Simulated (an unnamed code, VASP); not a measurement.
CoW3 in VASP and in the unnamed code

Contents of INCAR:

```
SYSTEM = CoW3
PREC = Accurate
ENCUT = 520
EDIFF = 1E-6
ISMEAR = 0
SIGMA = 0.15
LREAL = .False.
LASPH = .True.
NELM = 80
ALGO = Fast
ISIF = 2
LWAVE = .False.
LCHARG = .True.
GGA = PS
LELF = .True.
LVHAR = .True.
NBANDS = 34
```

KPOINTS

```
regular mesh
0
Gamma
  12 12 12
  0 0 0
```

Contents of POSCAR:

```
CoW3
1.0
    3.8582449849      0.0000000000      0.0000000000
    0.0000000000      3.8582449849      0.0000000000
    0.0000000000      0.0000000000      3.8582449849
Co W
1 3
Direct
    0.0000000000      0.0000000000     -0.0647963001
    0.0000000000      0.5000000000      0.5000000000
    0.5000000000      0.0000000000      0.5000000000
    0.5000000000      0.5000000000      0.0000000000
```

Input for the unnamed code:

```yaml
crystal:
  lattice:
    - [3.8582449849, 0.0, 0.0]
    - [0.0, 3.8582449849, 0.0]
    - [0.0, 0.0, 3.8582449849]
  atoms:
    - { symbol: Co, position: [0.0, 0.0, -0.0647963001] }
    - { symbol: W, position: [0.0, 0.5, 0.5] }
    - { symbol: W, position: [0.5, 0.0, 0.5] }
    - { symbol: W, position: [0.5, 0.5, 0.0] }
basis:
  ecutwfc: 420
kpoints:
  mp_grid: { grid: [12, 12, 12] }
hamiltonian:
  xc: pbesol
scf:
  occupations: { method: gaussian, width: 0.15 }
output:
  forces: true
  stress: true
  eigenvalues: true
```

Change from the starting cell: all Co atoms moved -0.250 Å, as atom 1 along Cartesian [0 0 1].

Alike in both runs: task single point; functional PBEsol; k mesh 12 × 12 × 12; occupations gaussian, width 0.15 eV; no spin polarisation.

|  | VASP | unnamed code |
| --- | --- | --- |
| version | VASP 6.6.1 | unnamed code |
| potentials or method | VASP PAW PBE potentials, release 64 (Co, W_sv) | scalar-relativistic, plane waves, PAW |
| plane-wave cutoff (eV) | 520 | 420 |
| valence electrons in the cell | 51 | 59 |

|  | VASP | unnamed code | unnamed code less VASP |
| --- | --- | --- | --- |
| gap on the k mesh at the Fermi level (eV) | none | none | - |
| pressure (GPa) | 3.6 | 3.0 | -0.60 |
| traceless stress, the component that is largest in VASP (GPa) | -1.65 | -1.63 | +0.018 |
| rms of the force components (eV/Å) | 0.684 | 0.683 | -0.0004 |

VASP's potentials were made for PBE, not for PBEsol. Atom by atom the forces differ by 0.002 eV/Å (rms over components). A gap of «none» marks a metal or a gap that the smearing closes. VASP's potentials hold 51 valence electrons a cell and the unnamed code's 59, so a difference there can come from the potentials and not from the codes.

Spin-orbit coupling is off throughout.

Time and hardware:

|  | VASP | unnamed code |
| --- | --- | --- |
| wall time | not given | 15 s |
| run on | 1 core | 1 thread |
| processor | Intel Xeon Platinum 8259CL (Skylake/Cascade Lake) | Intel Xeon 6975P-C (Granite Rapids) |
| launch command | `mpirun -np 1 vasp_std > vasp.out` | `dft run input.yaml --threads 1 --pin off --max-ram 2560MiB --backend cpu --events-out ev --progress --plain --runs-dir out` |

Each time is that of a single run on a shared host, so it is rough. A run may also have computed things that aren't shown. The unnamed code was a development build. These times show the scale of the cost.
